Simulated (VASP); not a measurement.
Here is a VASP 6.6.1 calculation.

The input INCAR:

```
SYSTEM = CsCl
PREC = Accurate ; ENCUT = 500
EDIFF = 1E-6 ; ISMEAR = 0
SIGMA = 0.1 ; LREAL = .False.
LASPH = .True. ; NELM = 120
ALGO = Normal ; ISIF = 2
LWAVE = .False. ; LCHARG = .False.
GGA = PE ; NBANDS = 15
GGA_COMPAT = .False.
```

The input KPOINTS:

```
regular mesh
0
Gamma
  2 2 2
  0 0 0
```

File POSCAR:

```
CsCl
1.0
    0.0000000000      3.5065508129      3.5065508129
    3.5065508129      0.0000000000      3.5065508129
    3.5065508129      3.5065508129      0.0000000000
Cs Cl
1 1
Direct
    0.0000000000      0.0000000000      0.0000000000
    0.5000000000      0.5000000000      0.5000000000
```

Potentials or basis: VASP PAW PBE potentials, release 64 (Cs_sv, Cl).

Command:

```sh
$ cat potpaw_PBE.64/Cs_sv/POTCAR potpaw_PBE.64/Cl/POTCAR > POTCAR
$ mpirun -np 1 vasp_std > vasp.out
```

**Question.** Predict the pressure.

**Answer.** 0.5 GPa.

**Question.** Estimate the band gap on the k mesh.

**Answer.** 4.89 eV, indirect (least direct gap 4.91 eV).

Caveat: the k points lie up to 0.78 Å⁻¹ apart; spin-orbit coupling is left out, which moves the levels of the heavy elements. A k mesh can miss the band edges.

The PBE single point behind this (2 atoms in its input) took 5.7 s of wall time on one MPI rank of Intel Xeon 6975P-C (Granite Rapids). The host was shared with other jobs.
